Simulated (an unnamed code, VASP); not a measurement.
# In3Sb: VASP beside the unnamed code

```
In Sb
1.0
     5.54000    0.00000    0.00000
    -2.77000    4.79778    0.00000
     0.00000    0.00000    4.43309
In Sb
3 1
Direct
  0.33333 0.66667 0.00000
  0.66667 0.33333 0.00000
  0.00000 0.00000 0.00000
  0.00000 0.00000 0.50000
```

Alike in both runs: task single point; functional PBE; k mesh 6 × 6 × 4; occupations gaussian, width 0.1 eV; no spin polarisation.

|  | VASP | unnamed code |
| --- | --- | --- |
| version | VASP 6.6.1 | unnamed code |
| potentials or method | VASP PAW PBE potentials, release 64 (In_d, Sb), cutoff 520 eV | scalar-relativistic, plane waves, PAW |
| valence electrons in the cell | 44 | 54 |

```csv
,VASP,unnamed code,unnamed code less VASP
gap on the k mesh at the Fermi level (eV),none,none,-
pressure (GPa),22.3,22.7,+0.40
"traceless stress, the component that is largest in VASP (GPa)",36.94,37.69,+0.756
```

A gap of «none» marks a metal or a gap that the smearing closes. VASP's potentials hold 44 valence electrons a cell and the unnamed code's 54, so a difference there can come from the potentials and not from the codes.

Neither program's run includes spin-orbit coupling.

Time and hardware:

- unnamed code: 5.2 s of wall time on 1 thread of an Arm Neoverse V1, started by `dft run input.yaml --threads 1 --pin off --max-ram 2560MiB --backend cpu --events-out ev --progress --plain --runs-dir out`.

Each run was timed once on a host shared with other jobs, which can slow it. A time includes anything else that the run computed. The unnamed code was a development build.
